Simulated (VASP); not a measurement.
Here is a VASP 6.6.1 calculation.

The input INCAR:

```
SYSTEM = C
  PREC = Accurate
  ENCUT = 600
  EDIFF = 1E-7
  ISMEAR = 0
  SIGMA = 0.1
  LREAL = .FALSE.
  LASPH = .TRUE.
  NELM = 60
  ALGO = Normal
  ISIF = 3
  LWAVE = .FALSE.
  LCHARG = .FALSE.
  GGA = PS
  IBRION = 2
  NSW = 100
  EDIFFG = -0.01
```

Contents of KPOINTS:

```
Automatic mesh
0
G
  21 21 21
  0 0 0
```

The input POSCAR:

```
C
1.0
    1.2331659283      0.7119686806      3.6259096702
   -1.2331659283      0.7119686806      3.6259096702
    0.0000000000     -1.4239373613      3.6259096702
C
3
Direct
    0.0000000000      0.0000000000      0.0000000000
    0.2504000455      0.2504000455      0.2504000455
    0.7495999545      0.7495999545      0.7495999545
```

Potentials or basis: VASP PAW PBE potentials, release 64 (C).

Run with:

```sh
$ cat potpaw_PBE.64/C/POTCAR > POTCAR
$ mpirun -np 1 vasp_std > vasp.out
```

**Question.** What does it give for the relaxed volume?

**Answer.** 6.35 Å³/atom.

**Question.** Estimate the band gap on the k mesh.

**Answer.** Zero (bands 6 and 7 overlap by 4.52 eV).

Stress tensor (GPa, compression positive):
```
 0.11  0.00  0.00
 0.00  0.11  0.00
 0.00  0.00 -0.15
```

Caveat: the PAW data sets were made with another functional, which shifts forces and pressure a little.

The PBEsol cell relaxation behind this (3 atoms in its input) took 7.3 min of wall time on one MPI rank of Intel Xeon 8259CL. The host was shared, so the time is rough.
